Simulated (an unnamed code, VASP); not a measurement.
# Nb8N5: VASP beside the unnamed code

File INCAR:

```
ALGO = Normal ; EDIFF = 1E-6
ENCUT = 600 ; GGA = CA
GGA_COMPAT = F ; ISIF = 2
ISMEAR = 0 ; LASPH = T
LCHARG = F ; LREAL = F
LWAVE = F ; NBANDS = 76
NELM = 120 ; PREC = Accurate
SIGMA = 0.05
```

File KPOINTS:

```
k-points
0
Gamma
  6 6 4
```

Contents of POSCAR:

```
Nb8N5
1.0
    3.0703020000     -4.4072490000      0.0000000000
    3.0703020000      4.4072490000      0.0000000000
    0.0000000000      0.0000000000      6.2380760000
Nb N
8 5
Direct
    0.2451400000      0.2451400000      0.7507320000
    0.7548600000      0.7548600000      0.2492680000
    0.7548600000      0.7548600000      0.7507320000
    0.2451400000      0.2451400000      0.2492680000
    0.7470840000      0.2529160000      0.5000000000
    0.2483390000      0.7516610000      0.0000000000
    0.7516610000      0.2483390000      0.0160305838
    0.2529160000      0.7470840000      0.5000000000
    0.5000000000      0.5000000000      0.0000000000
    0.5000000000      0.0000000000      0.7484270000
    0.0000000000      0.5000000000      0.2515730000
    0.0000000000      0.5000000000      0.7484270000
    0.5000000000      0.0000000000      0.2515730000
```

Input for the unnamed code:

```yaml
crystal:
  lattice:
    - [3.070302, -4.407249, 0.0]
    - [3.070302, 4.407249, 0.0]
    - [0.0, 0.0, 6.238076]
  atoms:
    - { symbol: Nb, position: [0.24514, 0.24514, 0.750732] }
    - { symbol: Nb, position: [0.75486, 0.75486, 0.249268] }
    - { symbol: Nb, position: [0.75486, 0.75486, 0.750732] }
    - { symbol: Nb, position: [0.24514, 0.24514, 0.249268] }
    - { symbol: Nb, position: [0.747084, 0.252916, 0.5] }
    - { symbol: Nb, position: [0.248339, 0.751661, 0.0] }
    - { symbol: Nb, position: [0.751661, 0.248339, 0.0160305838] }
    - { symbol: Nb, position: [0.252916, 0.747084, 0.5] }
    - { symbol: "N", position: [0.5, 0.5, 0.0] }
    - { symbol: "N", position: [0.5, 0.0, 0.748427] }
    - { symbol: "N", position: [0.0, 0.5, 0.251573] }
    - { symbol: "N", position: [0.0, 0.5, 0.748427] }
    - { symbol: "N", position: [0.5, 0.0, 0.251573] }
basis:
  ecutwfc: 500
  fft_grid_basis: typed
kpoints:
  mp_grid: { grid: [6, 6, 4] }
hamiltonian:
  xc: lda
scf:
  occupations: { method: gaussian, width: 0.05 }
output:
  forces: true
  stress: true
  eigenvalues: true
  bader: true
  write_density: true
  volumetric_format: npy
```

Alike in both runs: task single point; functional LDA; k mesh 6 × 6 × 4; occupations gaussian, width 0.05 eV; no spin polarisation.

```csv
,VASP,unnamed code
version,VASP 6.6.1,unnamed code
potentials or method,"VASP PAW LDA potentials, release 64 (Nb_sv, N)","scalar-relativistic, plane waves, PAW"
plane-wave cutoff (eV),600,500
valence electrons in the cell,129,129
```

The unnamed code gave:

| Property | Result |
| --- | --- |
| gap on the k mesh at the Fermi level (eV) | none |
| pressure (GPa) | -16.1 |
| traceless stress, the component that is largest in VASP (GPa) | -0.75 |
| rms of the force components (eV/Å) | 0.256 |

Question: Estimate VASP's values.

Answer: gap on the k mesh at the Fermi level (eV): none; pressure (GPa): -16.2; traceless stress, the component that is largest in VASP (GPa): -0.76; rms of the force components (eV/Å): 0.258.

LDA's correlation is that of Perdew and Zunger in VASP and of Perdew and Wang (1992) in the unnamed code. Atom by atom the forces differ by 0.002 eV/Å (rms over components). A gap of «none» marks a metal or a gap that the smearing closes.

Time and hardware:

|  | VASP | unnamed code |
| --- | --- | --- |
| wall time | not given | 24 s |
| run on | 1 core | 4 threads |
| processor | Intel Xeon Platinum 8488C (Sapphire Rapids) | Intel Xeon 6975P-C (Granite Rapids) |
| launch command | `mpirun -np 1 vasp_std > vasp.out` | `dft run input.yaml --threads 4 --pin off --max-ram 8192MiB --backend cpu --events-out ev --progress --plain --runs-dir out` |

Each run was timed once on a host shared with other jobs, which can slow it. A time includes anything else that the run computed. The unnamed code was a development build. These times show the scale of the cost.
